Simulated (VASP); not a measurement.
# Zn2SnN2 (P-6m2) in VASP: further runs

Zn2SnN2 is run at these levels: PBE; tasks: relaxation of cell and atoms.

Program: VASP 6.6.1. These are calculated values, not measurements. Logs are shortened: lines on timing, memory, paths and dates and some standing lists are left out, and cuts for length are marked.

## (1) The cell of the first run

It takes space group P-6m2 (No. 187, hexagonal). Conventional cell: a = 4.102 Å, b = 4.102 Å, c = 6.242 Å, α = 90.00°, β = 90.00°, γ = 120.00°. Within 3.2 Å of Zn (site symmetry 3m) lie 3 N at 2.41 Å and 3 Sn at 2.85 Å and 2 Zn at 3.08 to 3.16 Å. Within 3.8 Å of Sn (site symmetry -6m2) lie 6 Zn at 2.85 Å and 6 N at 3.11 Å. Within 2.9 Å of N (site symmetry 3m) lie 1 N at 2.20 Å and 3 Zn at 2.41 Å.

## (2) Relaxation of cell and atoms, PBE

The input, INCAR:

```
ALGO = Normal
EDIFF = 1E-6
EDIFFG = -0.04
ENCUT = 600
GGA = PE
IBRION = 2
ISIF = 3
ISMEAR = 0
LASPH = True
LCHARG = False
LREAL = False
LWAVE = False
NELM = 60
NSW = 90
PREC = Accurate
SIGMA = 0.1
```

The input, KPOINTS:

```
k-points
0
Gamma
  6 6 4
```

The input, POSCAR:

```
Zn2SnN2
1.0
    4.1015749800      0.0000000000      0.0000000000
   -2.0507874900      3.5520681300      0.0000000000
    0.0000000000      0.0000000000      6.2415195400
Zn Sn N
2 1 2
Direct
    0.6666666700      0.3333333300      0.2533430500
    0.6666666700      0.3333333300      0.7466569500
    0.0000000000      0.0000000000      0.0000000000
    0.3333333300      0.6666666700      0.6760847900
    0.3333333300      0.6666666700      0.3239152100
```

Potentials or basis: VASP PAW PBE potentials, release 64 (Zn, Sn_d, N).

Started as:

```console
$ cat potpaw_PBE.64/Zn/POTCAR potpaw_PBE.64/Sn_d/POTCAR potpaw_PBE.64/N/POTCAR > POTCAR
$ mpirun -np 1 vasp_std > vasp.out
```

OUTCAR:

```text
EDIFF = 1E-6
   EDIFFG = -0.04
   ENCUT = 600
   GGA = PE
   IBRION = 2
   ISIF = 3
   ISMEAR = 0
   LASPH = True
   LREAL = False
   NELM = 60
   NSW = 90
   PREC = Accurate

 ion  position               nearest neighbor table
   1  0.667  0.333  0.253-   5 2.41   5 2.41   5 2.41   3 2.85   3 2.85   3 2.85
   2  0.667  0.333  0.747-   4 2.41   4 2.41   4 2.41   3 2.85   3 2.85   3 2.85
   3  0.000  0.000  0.000-   1 2.85   2 2.85   1 2.85   2 2.85   1 2.85   2 2.85
   4  0.333  0.667  0.676-   2 2.41   2 2.41   2 2.41
   5  0.333  0.667  0.324-   1 2.41   1 2.41   1 2.41

  LATTYP: Found a hexagonal cell.
 ALAT       =     4.1015749800
 C/A-ratio  =     1.5217372766

  Lattice vectors:

 A1 = (   4.1015749800,   0.0000000000,   0.0000000000)
 A2 = (  -2.0507874900,   3.5520681300,   0.0000000000)
 A3 = (   0.0000000000,   0.0000000000,   6.2415195400)

Analysis of symmetry for initial positions (statically):
=====================================================================
 Subroutine PRICEL returns:
 Original cell was already a primitive cell.

 Routine SETGRP: Setting up the symmetry group for a
 hexagonal supercell.

 Subroutine GETGRP returns: Found 12 space group operations
 (whereof 12 operations were pure point group operations)
 out of a pool of 24 trial point group operations.

The static configuration has the point symmetry D_3h.

Analysis of symmetry for dynamics (positions and initial velocities):
=====================================================================
 Subroutine PRICEL returns:
 Original cell was already a primitive cell.

 Routine SETGRP: Setting up the symmetry group for a
 hexagonal supercell.

 Subroutine GETGRP returns: Found 12 space group operations
 (whereof 12 operations were pure point group operations)
 out of a pool of 24 trial point group operations.

The dynamic configuration has the point symmetry D_3h.

 Subroutine INISYM returns: Found 12 space group operations
 (whereof 12 operations are pure point group operations),
 and found     1 'primitive' translations

----------------------------------------------------------------------------------------

                                     Primitive cell

  volume of cell :      90.9332

  direct lattice vectors                    reciprocal lattice vectors
     4.101574980  0.000000000  0.000000000     0.243808782  0.140763066  0.000000000
    -2.050787490  3.552068130  0.000000000     0.000000000  0.281526132  0.000000000
     0.000000000  0.000000000  6.241519540     0.000000000  0.000000000  0.160217395

  length of vectors
     4.101574980  4.101574982  6.241519540     0.281526132  0.281526132  0.160217395

[... 67 lines left out ...]
   dimension x,y,z NGX =    36 NGY =   36 NGZ =   50
   dimension x,y,z NGXF=    72 NGYF=   72 NGZF=  100
   ions per type =               2   1   2
   NGX,Y,Z   is equivalent  to a cutoff of  14.59, 14.59, 13.32 a.u.
   NGXF,Y,Z  is equivalent  to a cutoff of  29.18, 29.18, 26.64 a.u.
 SYSTEM =  unknown system
   PREC   = accura    normal or accurate (medium, high low for compatibility)
   ISTART =      0    job   : 0-new  1-cont  2-samecut
   ICHARG =      2    charge: 1-file 2-atom 10-const
   ISPIN  =      1    spin polarized calculation?
   LNONCOLLINEAR =      F non collinear calculations
   LSORBIT =      F    spin-orbit coupling
   LASPH  =      T    aspherical Exc in radial PAW
   ENCUT  =  600.0 eV  44.10 Ry    6.64 a.u.   8.19  8.19 12.47*2*pi/ulx,y,z
   NELM   =     60;   NELMIN=  2; NELMDL= -5     # of ELM steps
   EDIFF  = 0.1E-05   stopping-criterion for ELM
   LREAL  =      F    real-space projection
   EDIFFG = -.4E-01   stopping-criterion for IOM
   NSW    =     90    number of steps for IOM
   IBRION =      2    ionic relax: 0-MD 1-quasi-New 2-CG
   NFREE  =      1    steps in history (QN), initial steepest desc. (CG)
   ISIF   =      3    stress and relaxation
   ISYM   =      2    0-nonsym 1-usesym 2-fastsym
   POTIM  = 0.5000    time-step for ionic-motion
   TEBEG  =    0.0;   TEEND  =   0.0 temperature during run
   PSTRESS=    0.0 pullay stress
   NELECT =      48.0000    total number of electrons
   NUPDOWN=      -1.0000    fix difference up-down
   EMIN   =  10.00;   EMAX   =-10.00  energy-range for DOS
   EFERMI =   0.00;   METHOD = LEGACY
   ISMEAR =     0;   SIGMA  =   0.10  broadening in eV -4-tet -1-fermi 0-gaus
   EFERMI_NEDOS =   21; number of points for ismear=-14 and -15
   IALGO  =     38    algorithm
   IMIX   =      4    mixing-type and parameters
     AMIX     =   0.40;   BMIX     =  1.00
     AMIX_MAG =   1.60;   BMIX_MAG =  1.00
  volume/ion in A,a.u.               =      18.19       122.73
  Fermi-wavevector in a.u.,A,eV,Ry     =   1.323065  2.500230 23.817009  1.750501
  Thomas-Fermi vector in A             =   2.452700
   LORBIT       =      0    0 simple, 1 ext, 2 COOP (PROOUT), +10 PAW based schemes
   GGA     = PE    functional components
   LHFCALC =     F    Hartree Fock is set to
   AEXX    =    0.0000 exact exchange contribution
   IVDW    =     0    specifies the selected vdW correction
   LEPSILON=     F    determine dielectric tensor
   LRPA    =     F    only Hartree local field effects (RPA)
 conjugate gradient relaxation of ions
 non-spin polarized calculation
 Gauss-broadening in eV      SIGMA  =   0.10
  energy-cutoff  :      600.00
  volume of cell :       90.93
 maximum number of plane-waves:      3060
 NGX is ok and might be reduce to    36
   NGX = 17   NGY = 17   NGZ = 25

--------------------------------------- Ionic step        1  -------------------------------------------

 number of electron      48.0000014 magnetization

 Free energy of the ion-electron system (eV)
  ---------------------------------------------------
  ext. energy  EPLUGINS =         0.00000000
  ---------------------------------------------------
  free energy    TOTEN  =       -16.75939930 eV

  energy without entropy =      -16.75502382  energy(sigma->0) =      -16.75721156

 E-fermi :   2.9662     XC(G=0):  -9.9465

 val. band max:        2.8440358265   @ k =   0.1667   0.1667   0.2500
 cond. band min:       2.9986340842   @ k =   0.1667  -0.0000   0.0000
 fundamental gap:      0.1545982576
 Fermi energy:         2.9662399733
[... 1420 lines left out ...]
     27       5.8027      0.00000
     28       9.3626      0.00000

[... ionic steps 4 to 31 ...]

--------------------------------------- Ionic step       32  -------------------------------------------

 number of electron      48.0000035 magnetization

------------------------ aborting loop because EDIFF is reached ----------------------------------------
[... 73 lines left out ...]
--------------------------------------- Ionic step       34  -------------------------------------------

 number of electron      48.0000042 magnetization

 Free energy of the ion-electron system (eV)
  ---------------------------------------------------
  ext. energy  EPLUGINS =         0.00000000
  ---------------------------------------------------
  free energy    TOTEN  =       -21.16342077 eV

  energy without entropy =      -21.15530000  energy(sigma->0) =      -21.15936039

 E-fermi :   5.4847     XC(G=0): -10.9843

 val. band max:        5.4786275831   @ k =   0.5000   0.0000   0.5000
 cond. band min:       5.5156940902   @ k =   0.5000   0.0000   0.2500
 fundamental gap:      0.0370665071
 Fermi energy:         5.4847201314
[... 681 lines left out ...]
  FREE ENERGIE OF THE ION-ELECTRON SYSTEM (eV)
  ---------------------------------------------------
  free  energy   TOTEN  =       -21.1634207746 eV

  energy  without entropy=      -21.1552999977  energy(sigma->0) =      -21.15936039

 reached required accuracy - stopping structural energy minimisation
```

CONTCAR:

```text
Zn2SnN2
   1.00000000000000
     3.2509601258929011   -0.0000000000000000    0.0000000000000000
    -1.6254800629464505    2.8154140563423642   -0.0000000000000000
     0.0000000000000000    0.0000000000000000    8.0436727892028443
  Zn              Sn              N
     2     1     2
Direct
     0.6666666699999979    0.3333333300000021    0.2946700929431058
     0.6666666699999979    0.3333333300000021    0.7053299070568945
     0.0000000000000000    0.0000000000000000    0.0000000000000000
     0.3333333300000021    0.6666666699999979    0.5813350520565633
     0.3333333300000021    0.6666666699999979    0.4186649479434365

  0.00000000E+00  0.00000000E+00  0.00000000E+00
  0.00000000E+00  0.00000000E+00  0.00000000E+00
  0.00000000E+00  0.00000000E+00  0.00000000E+00
  0.00000000E+00  0.00000000E+00  0.00000000E+00
  0.00000000E+00  0.00000000E+00  0.00000000E+00
```

Wall time 26 min (1 thread of AMD EPYC 7R13 (Zen 3), shared host); peak memory 0.27 GiB.

Results:

| Property | Result |
| --- | --- |
| Free energy | -21.1634 eV |
| Relaxed volume | 14.72 Å³/atom |
| Relaxed cell | a = 3.251 Å, b = 3.251 Å, c = 8.044 Å, α = 90.00°, β = 90.00°, γ = 120.00° |
| Space group after relaxing (to 0.05 Å) | P-6m2 (No. 187) |
| Energy gained by relaxing | 880.8 meV/atom |
| Ionic steps | 34 |
| Pressure after relaxing | 0.0 GPa |
| Largest force after relaxing | 0.024 eV/Å |
| Band gap on the k mesh | zero (band 24 reaches 6.62 eV, above the bottom of band 25 at 3.46 eV) |

Forces in eV/Å, atoms in the order of the input:
```
Zn   0.000  0.000 -0.006
Zn   0.000  0.000  0.006
Sn   0.000  0.000  0.000
N    0.000  0.000  0.024
N    0.000  0.000 -0.024
```

Step by step:
```csv
step,energy change (eV),largest force (eV/Å),pressure (GPa),volume (Å³)
1,0.0000,0.8921,-13.03,90.93
2,-1.2637,1.5280,-0.12,72.76
3,-1.2951,1.6507,3.92,70.13
4,-1.9116,1.1495,5.07,68.60
5,-2.6769,1.9890,20.64,63.20
6,-2.8975,2.2717,18.78,64.34
7,-3.2740,3.0049,16.76,67.66
8,-3.2558,3.2405,17.23,68.91
9,-3.7107,2.1284,8.91,72.52
10,-3.9523,0.9819,0.56,77.41
11,-3.9598,0.9053,-0.78,78.35
12,-3.9975,0.8058,-0.87,78.35
13,-4.0770,0.9704,-0.73,78.33
14,-3.8772,5.1071,2.91,78.30
15,-4.0847,0.9748,-0.48,78.33
16,-4.1161,0.8606,-0.74,78.23
17,-4.1932,0.6683,-1.45,77.93
18,-4.3017,0.3666,-2.55,77.33
19,-4.2819,0.7330,-2.95,76.08
20,-4.3409,0.5418,-3.01,76.79
21,-4.3502,1.0700,-0.07,75.23
22,-4.3577,0.3651,-1.32,75.83
23,-4.3689,0.2491,-1.00,75.26
24,-4.3876,0.1885,0.12,73.55
25,-4.3882,0.2725,0.37,73.19
26,-4.3947,0.2357,1.25,72.82
27,-4.3949,0.3436,1.43,72.74
28,-4.4007,0.2133,1.06,72.89
29,-4.4026,0.0982,0.79,73.01
30,-4.4026,0.0797,0.72,73.03
31,-4.4034,0.1230,0.22,73.26
32,-4.4034,0.1112,0.27,73.25
33,-4.4039,0.0433,0.17,73.44
34,-4.4040,0.0241,0.02,73.62
```

Final structure:
```cif
data_structure
_symmetry_space_group_name_H-M 'P 1'
_symmetry_Int_Tables_number 1
_cell_length_a 3.2510
_cell_length_b 3.2510
_cell_length_c 8.0437
_cell_angle_alpha 90.000
_cell_angle_beta 90.000
_cell_angle_gamma 120.000
_cell_volume 73.62
loop_
_atom_site_label
_atom_site_type_symbol
_atom_site_fract_x
_atom_site_fract_y
_atom_site_fract_z
_atom_site_occupancy
Zn1 Zn 0.66667 0.33333 0.29467 1
Zn2 Zn 0.66667 0.33333 0.70533 1
Sn1 Sn 0.00000 0.00000 0.00000 1
N1 N 0.33333 0.66667 0.58134 1
N2 N 0.33333 0.66667 0.41867 1
```

Levels at points of the mesh, in eV from the Fermi level:
| k point | band 22 | band 23 | band 24 | band 25 | band 26 | band 27 |
| --- | --- | --- | --- | --- | --- | --- |
| (0.00, 0.00, 0.00) | -4.26 | 1.14 | 1.14 | 1.31 | 3.57 | 4.96 |
| (0.50, 0.00, 0.00) | -4.03 | -3.88 | 0.07 | 0.45 | 0.99 | 3.01 |
| (0.00, 0.00, 0.50) | -3.65 | 0.28 | 1.14 | 1.14 | 2.71 | 7.31 |
| (0.50, 0.00, 0.50) | -4.39 | -2.76 | -1.04 | -0.01 | 1.43 | 3.74 |

Caveat: the volume moved by over 15 % at a fixed basis, so the end points are rough; spin-orbit coupling is left out, which moves the levels of the heavy elements.

## (3) Relaxation of cell and atoms, PBE

This run uses another cell than the first one, of 14.68 Å³/atom, 0.807 times its volume.

The input, INCAR:

```
  PREC = Accurate
  ENCUT = 600
  EDIFF = 1E-7
  ISMEAR = 0
  SIGMA = 0.1
  LREAL = False
  LASPH = True
  NELM = 80
  ALGO = Normal
  ISIF = 3
  LWAVE = False
  LCHARG = False
  GGA = PE
  IBRION = 2
  NSW = 100
  EDIFFG = -0.01
```

The input, KPOINTS:

```
Automatic mesh
0
Gamma
  12 12 6
```

The input, POSCAR:

```
Zn2SnN2
1.0
    3.2450626569      0.0000000000      0.0000000000
   -1.6225313284      2.8103066977      0.0000000000
    0.0000000000      0.0000000000      8.0510586263
Zn Sn N
2 1 2
Direct
    0.6666666667      0.3333333333      0.2951307632
    0.6666666667      0.3333333333      0.7048692368
    0.0000000000      0.0000000000      0.0000000000
    0.3333333333      0.6666666667      0.5811870799
    0.3333333333      0.6666666667      0.4188129201
```

Potentials or basis: VASP PAW PBE potentials, release 64 (Zn, Sn_d, N).

Started as:

```console
$ cat potpaw_PBE.64/Zn/POTCAR potpaw_PBE.64/Sn_d/POTCAR potpaw_PBE.64/N/POTCAR > POTCAR
$ mpirun -np 1 vasp_std > vasp.out
```

Run time: 25 min. Hardware: 1 thread of AMD EPYC 7R13 (Zen 3), shared host; peak memory 0.34 GiB.

Results (log left out):

```
Free energy                            : -21.1322 eV
Relaxed volume                         : 14.70 Å³/atom
Relaxed cell                           : a = 3.264 Å, b = 3.264 Å, c = 7.963 Å, α = 90.00°, β = 90.00°, γ = 120.00°
Space group after relaxing (to 0.05 Å) : P-6m2 (No. 187)
Energy gained by relaxing              : 1.3 meV/atom
Ionic steps                            : 15
Pressure after relaxing                : 0.0 GPa
Band gap on the k mesh                 : zero (band 24 reaches 6.56 eV, above the bottom of band 25 at 3.55 eV)
```

The path:
```csv
step,energy change (eV),largest force (eV/Å),pressure (GPa),volume (Å³)
1,0.0000,0.1534,0.38,73.42
2,-0.0013,0.3109,-0.64,73.80
3,-0.0018,0.1564,-0.30,73.67
4,-0.0036,0.0965,-0.32,73.73
5,-0.0051,0.0586,-0.34,73.85
6,-0.0052,0.0604,-0.34,73.86
7,-0.0056,0.0550,-0.24,73.74
8,-0.0060,0.0443,-0.04,73.51
9,-0.0057,0.0392,0.39,73.05
10,-0.0061,0.0375,0.10,73.36
11,-0.0063,0.0346,0.05,73.39
12,-0.0064,0.0991,-0.10,73.45
13,-0.0065,0.0890,-0.10,73.46
14,-0.0066,0.0602,-0.06,73.47
15,-0.0067,0.0014,0.00,73.48
```

Final structure:
```yaml
crystal:
  lattice:
    - [3.26425, 0.00000, 0.00000]
    - [-1.63212, 2.82692, 0.00000]
    - [0.00000, 0.00000, 7.96309]
  atoms:
    - { symbol: Zn, position: [0.66667, 0.33333, 0.29163] }
    - { symbol: Zn, position: [0.66667, 0.33333, 0.70837] }
    - { symbol: Sn, position: [0.00000, 0.00000, 0.00000] }
    - { symbol: N, position: [0.33333, 0.66667, 0.58203] }
    - { symbol: N, position: [0.33333, 0.66667, 0.41797] }
```

Levels at points of the mesh, in eV from the Fermi level:
```
           k point  band 21  band 22  band 23  band 24  band 25  band 26  band 27  band 28
(0.00, 0.00, 0.00)    -4.30    -4.30     1.13     1.13     1.46     3.70     5.16     7.23
(0.50, 0.00, 0.00)    -4.93    -3.87    -3.85     0.08     0.53     1.06     3.13     3.57
(0.00, 0.00, 0.50)    -4.30    -3.55     0.54     1.13     1.13     2.69     7.30     7.30
(0.50, 0.00, 0.50)    -4.92    -4.24    -2.64    -1.00     0.00     1.49     3.83     4.31
```

Caveat: spin-orbit coupling is left out, which moves the levels of the heavy elements.
